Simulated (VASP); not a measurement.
Write the native input for VASP 6.6.1 that does the following.

- Task: single point
- Functional: PBE
- Dispersion: D3(BJ)
- Potentials or basis: VASP PAW PBE potentials, release 64 (Sn_d, Se, Te)
- Cutoff: 400 eV
- k mesh: 12 × 12 × 1
- Occupations: gaussian, width 0.1 eV
- Spin: no spin polarisation
- Dipole correction: yes
- Further INCAR settings: ALGO = Normal; EDIFF = 1e-06; NBANDS = 20; NELMDL = -8

The structure of SnTeSe lies in POSCAR:

```
SnTeSe
1.0
    3.8300000000      0.0000000000      0.0000000000
   -1.9150000000      3.3168772965      0.0000000000
    0.0000000000      0.0000000000     32.0000000000
Sn Se Te
1 1 1
Direct
    0.0000000000      0.0000000000      0.5031190974
    0.3333333333      0.6666666667      0.5529021037
    0.6666666667      0.3333333333      0.4440583537
```

One way to write it, as run:

INCAR

```
SYSTEM = SnTeSe
PREC = Accurate
ENCUT = 400
EDIFF = 1E-6
ISMEAR = 0
SIGMA = 0.1
LREAL = .FALSE.
LASPH = .TRUE.
NELM = 120
ALGO = Normal
ISIF = 2
LWAVE = .FALSE.
LCHARG = .FALSE.
LDIPOL = .TRUE.
IDIPOL = 3
DIPOL = 0.5 0.5 0.500
GGA = PE
IVDW = 12
NBANDS = 20
GGA_COMPAT = .FALSE.
NELMDL = -8
```

KPOINTS

```
regular mesh
0
G
  12 12 1
  0 0 0
```

Potentials or basis: VASP PAW PBE potentials, release 64 (Sn_d, Se, Te).

Launch:

```bash
$ cat potpaw_PBE.64/Sn_d/POTCAR potpaw_PBE.64/Se/POTCAR potpaw_PBE.64/Te/POTCAR > POTCAR
$ mpirun -np 1 vasp_std > vasp.out
```

Results of the run:

| Quantity | Value |
| --- | --- |
| Largest force | 0.133 eV/Å |
| Band gap on the k mesh | zero (bands 13 and 14 overlap by 0.54 eV) |
| Dispersion energy per atom | -0.287 eV |

Caveat: spin-orbit coupling is left out, which moves the levels of the heavy elements.

Run time: 6.3 min on 1 thread of Intel Xeon 8481C, on a shared host, peak memory 0.48 GiB.
